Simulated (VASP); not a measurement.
Runs of VASP 6.6.1 on CaSb4. The structure is that of space group P6/mmm (No. 191), or close to it. The cells are those of the table. The cell was generated, and may not be a known phase.

| task | cell | k mesh | cutoff (eV) | gap on the mesh (eV) | pressure (GPa) | relaxed volume (Å³/atom) |
| --- | --- | --- | --- | --- | --- | --- |
| single point | a = 5.673, b = 5.673, c = 6.302 Å, angles 90.0, 90.0, 120.0°, 5 atoms | 6 × 6 × 4 | 520 | none | (a) | - |
| single point | a = 6.382, b = 6.382, c = 5.886 Å, angles 90.0, 90.0, 120.0°, 5 atoms | 6 × 6 × 4 | 520 | none | 0.2 | - |
| relaxation of cell and atoms | relaxed from a = 5.673, b = 5.673, c = 6.302 Å, angles 90.0, 90.0, 120.0°, 5 atoms | 6 × 6 × 4 | 600 | none | 0.1 | 41.68 |
| single point | a = 6.401, b = 6.401, c = 5.892 Å, angles 90.0, 90.0, 120.0°, 5 atoms | 6 × 6 × 6 | 520 | none | 0.0 | - |
| relaxation of cell and atoms | relaxed from a = 6.382, b = 6.382, c = 5.886 Å, angles 90.0, 90.0, 120.0°, 5 atoms | 6 × 6 × 6 | 600 | none | 0.0 | 41.82 |

Alike in all rows: level PBE; potentials or basis VASP PAW PBE potentials, release 64 (Ca_sv, Sb); no spin polarisation; smearing gaussian 0.1 eV.

Task: Fill in the values left out.

Result: (a) 14.5.

Caveats: spin-orbit coupling is left out, which moves the levels of the heavy elements; the stress differs along the axes, from -3 to 23 GPa (at least some runs); the volume moved by over 15 % at a fixed basis, so the end points are rough (at least some runs).

A k mesh can miss the band edges, and the runs leave out spin-orbit coupling on Sb.

A gap of «none» marks levels without a gap at the run's occupations.

Wall times with 5 atoms in the input: PBE single point (3 runs), 41 to 75 s each; PBE cell relaxation (2 runs), 4.5 to 5.3 min each. They ran on one MPI rank of AMD EPYC 9R45 (Zen 5). Launch command: `mpirun -np 1 vasp_std > vasp.out`. This isn't a like-for-like benchmark. The hosts were shared with other jobs, which can slow a run.
